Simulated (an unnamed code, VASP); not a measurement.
Si3N4: VASP beside the unnamed code

INCAR

```
PREC     = Accurate       # precision mode
ENCUT    = 520            # plane-wave cutoff, eV
EDIFF    = 1E-7           # SCF threshold, eV
ISMEAR   = -1             # smearing method
SIGMA    = 0.02           # smearing width, eV
LREAL    = F              # projectors in reciprocal space
LASPH    = T              # aspherical terms in the spheres
NELM     = 60             # most SCF steps
ALGO     = Normal         # electronic algorithm
ISIF     = 2              # what is computed and relaxed
LWAVE    = F              # write WAVECAR
LCHARG   = F              # write CHGCAR
GGA      = PE             # functional
IBRION   = 2              # ionic algorithm
NSW      = 80             # ionic steps
EDIFFG   = -0.02          # ionic threshold
KPAR     = 2
```

File KPOINTS:

```
Automatic mesh
0
Gamma
  6 6 6
```

The input POSCAR:

```
Si3N4
1.0
   -3.2373500000      3.2373500000      3.3344705000
    3.2373500000     -3.2373500000      3.3344705000
    3.2373500000      3.2373500000     -3.3344705000
Si N
6 8
Direct
    0.2500000000      0.1250000000      0.8750000000
    0.8750000000      0.2500000000      0.1250000000
    0.7500000000      0.3750000000      0.6250000000
    0.6250000000      0.7500000000      0.3750000000
    0.1250000000      0.8750000000      0.2500000000
    0.3750000000      0.6250000000      0.7500000000
    0.5628000000      0.5628000000      0.5628000000
    0.4372000000      0.5000000000      0.0000000000
    0.5000000000      0.0000000000      0.9372000000
    0.0000000000      0.4372000000      0.5000000000
    0.9372000000      0.5000000000      0.0000000000
    0.0628000000      0.0628000000      0.0628000000
    0.0000000000      0.9372000000      0.5000000000
    0.5000000000      0.0000000000      0.4372000000
```

Input for the unnamed code:

```yaml
crystal:
  lattice:
    - [-3.23735, 3.23735, 3.3344705]
    - [3.23735, -3.23735, 3.3344705]
    - [3.23735, 3.23735, -3.3344705]
  atoms:
    - { symbol: Si, position: [0.25, 0.125, 0.875] }
    - { symbol: Si, position: [0.875, 0.25, 0.125] }
    - { symbol: Si, position: [0.75, 0.375, 0.625] }
    - { symbol: Si, position: [0.625, 0.75, 0.375] }
    - { symbol: Si, position: [0.125, 0.875, 0.25] }
    - { symbol: Si, position: [0.375, 0.625, 0.75] }
    - { symbol: "N", position: [0.5628, 0.5628, 0.5628] }
    - { symbol: "N", position: [0.4372, 0.5, 0.0] }
    - { symbol: "N", position: [0.5, 0.0, 0.9372] }
    - { symbol: "N", position: [0.0, 0.4372, 0.5] }
    - { symbol: "N", position: [0.9372, 0.5, 0.0] }
    - { symbol: "N", position: [0.0628, 0.0628, 0.0628] }
    - { symbol: "N", position: [0.0, 0.9372, 0.5] }
    - { symbol: "N", position: [0.5, 0.0, 0.4372] }
kpoints:
  mp_grid: { grid: [6, 6, 6] }
scf:
  occupations: { method: fermi_dirac, width: 0.02 }
hamiltonian:
  xc: pbe
  pseudopotentials: { kind: paw }
output:
  forces: true
  stress: true
  populations: true
  efg:
    quadrupole_moments_barn: { "N": 0.02044 }
    contact_densities: true
relax:
  f_tol: 0.02
  max_steps: 60
```

Change from the starting cell: z stretched by +3 %, ions relaxed.

Alike in both runs: task relaxation of the atoms; functional PBE; k mesh 6 × 6 × 6; occupations fermi-dirac, width 0.02 eV; no spin polarisation.

```csv
,VASP,unnamed code
version,VASP 6.6.1,unnamed code
potentials or method,"VASP PAW PBE potentials, release 64 (Si, N)","plane-wave PAW, scalar-relativistic"
plane-wave cutoff (eV),520,420
valence electrons in the cell,64,64
```

```csv
,VASP,unnamed code,unnamed code less VASP
"gap on the k mesh at the Fermi level, each at its own relaxed structure (eV)",3.93,3.93,+0.002
```

The unnamed code's warnings: stress scf threshold loose.

Time and hardware:

|  | VASP | unnamed code |
| --- | --- | --- |
| wall time | not given | 18 s |
| run on | 2 cores (one MPI rank each) | 4 threads |
| processor | Intel Xeon Platinum 8488C (Sapphire Rapids) | Arm Neoverse V1 |
| launch command | `mpirun -np 2 vasp_std > vasp.out` | `dft run input.yaml --threads 4 --pin off --max-ram 8192MiB --backend cpu --events-out ev --progress --plain --runs-dir out` |

Each run was timed once on a shared host, so it is rough. The unnamed code's time covers its whole relaxation, of 5 steps. The unnamed code was a development build. These times show the scale of the cost.
